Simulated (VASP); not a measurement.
Here is a VASP 6.6.1 calculation.

The input INCAR:

```
PREC = Accurate ; ENCUT = 600
EDIFF = 1E-6 ; ISMEAR = 0
SIGMA = 0.1 ; LREAL = F
LASPH = T ; NELM = 120
ALGO = Normal ; ISIF = 2
LWAVE = F ; LCHARG = T
GGA = PE ; LELF = T
LVHAR = T ; NBANDS = 18
GGA_COMPAT = F
```

Contents of KPOINTS:

```
Automatic mesh
0
Gamma
  10 10 10
```

The input POSCAR:

```
NaCuH3
1.0
    3.4323022496      0.0000000000      0.0000000000
    0.0000000000      3.4323022496      0.0000000000
    0.0000000000      0.0000000000      3.4323022496
Na Cu H
1 1 3
Direct
    0.0000000000      0.0000000000      0.0000000000
    0.5000000000      0.5000000000      0.5000000000
    0.0000000000      0.5000000000      0.5000000000
    0.5000000000      0.0000000000      0.5000000000
    0.5000000000      0.5000000000      0.0000000000
```

Potentials or basis: VASP PAW PBE potentials, release 64 (Na_pv, Cu, H).

Command:

```bash
$ cat potpaw_PBE.64/Na_pv/POTCAR potpaw_PBE.64/Cu/POTCAR potpaw_PBE.64/H/POTCAR > POTCAR
$ mpirun -np 1 vasp_std > vasp.out
```

(1) Estimate the pressure.

(2) What does it give for the band gap on the k mesh?

## Answers

(1) 5.0 GPa.

(2) zero (an odd number of electrons rules out a gap without spin polarisation).

Caveat: the cell stands under pressure; an odd number of electrons without spin polarisation forces a metal; a magnetic or distorted state may lie lower.

Time and hardware: the PBE single point behind this (5 atoms in its input) took 33 s on one MPI rank of Intel Xeon 8481C. The host was shared with other jobs.
